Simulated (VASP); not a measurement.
Set up this calculation in VASP 6.6.1, as the native input.

```yaml
Task: single point
Functional: r2SCAN
Potentials_or_basis: VASP PAW PBE potentials, release 64 (Al, O)
Cutoff: 660 eV
k_mesh: 6 × 6 × 6
Occupations: gaussian, width 0.05 eV
Spin: no spin polarisation
Dipole_correction: no
Further_INCAR_settings: ALGO = Normal; EDIFF = 1e-06; NBANDS = 35
```

Crystal: Al2O3.

```
Al O
1.0
     2.37957    1.37385    4.33164
    -2.37957    1.37385    4.33164
     0.00000   -2.74769    4.33164
Al O
4 6
Direct
  0.88707 0.84250 0.82618
  0.66178 0.67044 0.61203
  0.11293 0.15750 0.17382
  0.33822 0.32956 0.38797
  0.06341 0.43568 0.74469
  0.75420 0.07230 0.42841
  0.46674 0.75111 0.03345
  0.93659 0.56432 0.25531
  0.24580 0.92770 0.57159
  0.53326 0.24889 0.96655
```

This cell differs from its parent crystal: atoms displaced along a vibrational mode.

One way to write it, as run:

POSCAR

```
Al2O3
1.0
    2.3795714516      1.3738462181      4.3316358130
   -2.3795714516      1.3738462181      4.3316358130
    0.0000000000     -2.7476924363      4.3316358130
Al O
4 6
Direct
    0.8870706437      0.8424970642      0.8261820018
    0.6617755527      0.6704400455      0.6120346921
    0.1129293563      0.1575029358      0.1738179982
    0.3382244473      0.3295599545      0.3879653079
    0.0634092459      0.4356849000      0.7446931470
    0.7541956250      0.0723012134      0.4284149594
    0.4667436454      0.7511112280      0.0334460358
    0.9365907541      0.5643151000      0.2553068530
    0.2458043750      0.9276987866      0.5715850406
    0.5332563546      0.2488887720      0.9665539642
```

INCAR.step1

```
SYSTEM = Al2O3
PREC = Accurate
ENCUT = 660
ISMEAR = 0
SIGMA = 0.05
LREAL = .FALSE.
LASPH = .TRUE.
NELM = 120
NBANDS = 35
GGA = PE
ALGO = Normal
EDIFF = 1E-5
LWAVE = .TRUE.
LCHARG = .FALSE.
GGA_COMPAT = .FALSE.
```

INCAR.step2

```
SYSTEM = Al2O3
PREC = Accurate
ENCUT = 660
EDIFF = 1E-6
ISMEAR = 0
SIGMA = 0.05
LREAL = .FALSE.
LASPH = .TRUE.
NELM = 120
ALGO = Normal
ISIF = 2
LWAVE = .FALSE.
LCHARG = .FALSE.
METAGGA = R2SCAN
LMIXTAU = .TRUE.
NBANDS = 35
ISTART = 1
GGA_COMPAT = .FALSE.
```

KPOINTS

```
regular mesh
0
G
  6 6 6
  0 0 0
```

Potentials or basis: VASP PAW PBE potentials, release 64 (Al, O).

Launch:

```sh
$ cat potpaw_PBE.64/Al/POTCAR potpaw_PBE.64/O/POTCAR > POTCAR
$ cp INCAR.step1 INCAR
$ mpirun -np 1 vasp_std > vasp.out
$ cp INCAR.step2 INCAR
$ mpirun -np 1 vasp_std > vasp.out
```

It gave:

* Pressure: 6.0 GPa
* Largest force: 5.628 eV/Å
* Band gap on the k mesh: 6.14 eV

Caveat: the cell differs from its parent crystal (atoms displaced along a vibrational mode); the cell stands under pressure; the PAW data sets were made with another functional, which shifts forces and pressure a little.

It took 30 min on 1 thread of AMD EPYC 9R45 96-Core Processor (Zen 5) (shared host), peak memory 0.53 GiB.
